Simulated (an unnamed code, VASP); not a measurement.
As in VASP and in the unnamed code

```
CELL_PARAMETERS angstrom
1.87999 1.08541 3.32765
-1.87999 1.08541 3.32765
0.00000 -2.17082 3.32765
ATOMIC_POSITIONS crystal
As 0.76951 0.76951 0.76951
As 0.23049 0.23049 0.23049
```

Alike in both runs: task single point; functional LDA; k mesh 10 × 10 × 10; occupations fermi-dirac, width 1 eV; no spin polarisation.

|  | VASP | unnamed code |
| --- | --- | --- |
| version | VASP 6.6.1 | unnamed code |
| potentials or method | VASP PAW LDA potentials, release 64 (As), cutoff 500 eV | plane waves (420 eV) with PAW, scalar-relativistic |
| valence electrons in the cell | 10 | 30 |

The unnamed code gave:

| Quantity | Value |
| --- | --- |
| pressure (GPa) | 4.9 |
| traceless stress, the component that is largest in VASP (GPa) | -0.88 |

**Question.** What did VASP give for the same quantities?

**Answer.** Pressure (GPa): 5.3; traceless stress, the component that is largest in VASP (GPa): -0.97.

LDA's correlation is that of Perdew and Zunger in VASP and of Perdew and Wang (1992) in the unnamed code. VASP's potentials hold 10 valence electrons a cell and the unnamed code's 30, so a difference there can come from the potentials and not from the codes.

Run times:

- unnamed code: 2.8 s of wall time on 2 threads of an Arm Neoverse V1, started by `dft run input.yaml --threads 2 --pin off --max-ram 5120MiB --backend cpu --events-out ev --progress --plain --runs-dir out`.

Each time is that of a single run on a shared host, so it is rough. A run may also have computed things that aren't shown. The unnamed code was a development build. These times show the scale of the cost.
